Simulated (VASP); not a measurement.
Input of a VASP 6.6.1 run:

INCAR

```
ALGO = Normal ; DIPOL = 0.5 0.5 0.500
EDIFF = 1E-6 ; ENCUT = 520
GGA_COMPAT = False ; IDIPOL = 3
ISIF = 2 ; ISMEAR = 0
LASPH = True ; LCHARG = True
LDIPOL = True ; LELF = True
LREAL = False ; LVACPOTAV = True
LVHAR = True ; LWAVE = False
NBANDS = 11 ; NELM = 120
NELMDL = -8 ; PREC = Accurate
SIGMA = 0.02
```

The input KPOINTS:

```
k-points
0
Gamma
  9 9 1
```

The input POSCAR:

```
AlN
1.0
    3.1950000000      0.0000000000      0.0000000000
   -1.5975000000      2.7669511651      0.0000000000
    0.0000000000      0.0000000000     28.0000000000
Al N
1 1
Direct
    0.3333333333      0.6666666667      0.5051071429
    0.6666666667      0.3333333333      0.4948928571
```

Potentials or basis: VASP PAW LDA potentials, release 64 (Al, N).

Launch:

```bash
$ cat potpaw_LDA.64/Al/POTCAR potpaw_LDA.64/N/POTCAR > POTCAR
$ mpirun -np 1 vasp_std > vasp.out
```

Q: What does it give for the band gap on the k mesh?

A: 2.24 eV (least direct gap 2.84 eV).

Q: Predict the largest force.

A: 1.921 eV/Å.

Forces on the atoms (eV/Å):
```
Al   0.000  0.000 -1.921
N    0.000  0.000  1.921
```

The LDA single point behind this (2 atoms in its input) needed 45 s of wall time on one MPI rank of Intel Xeon Platinum 8259CL (Skylake/Cascade Lake). The host was shared with other jobs, which can slow a run.
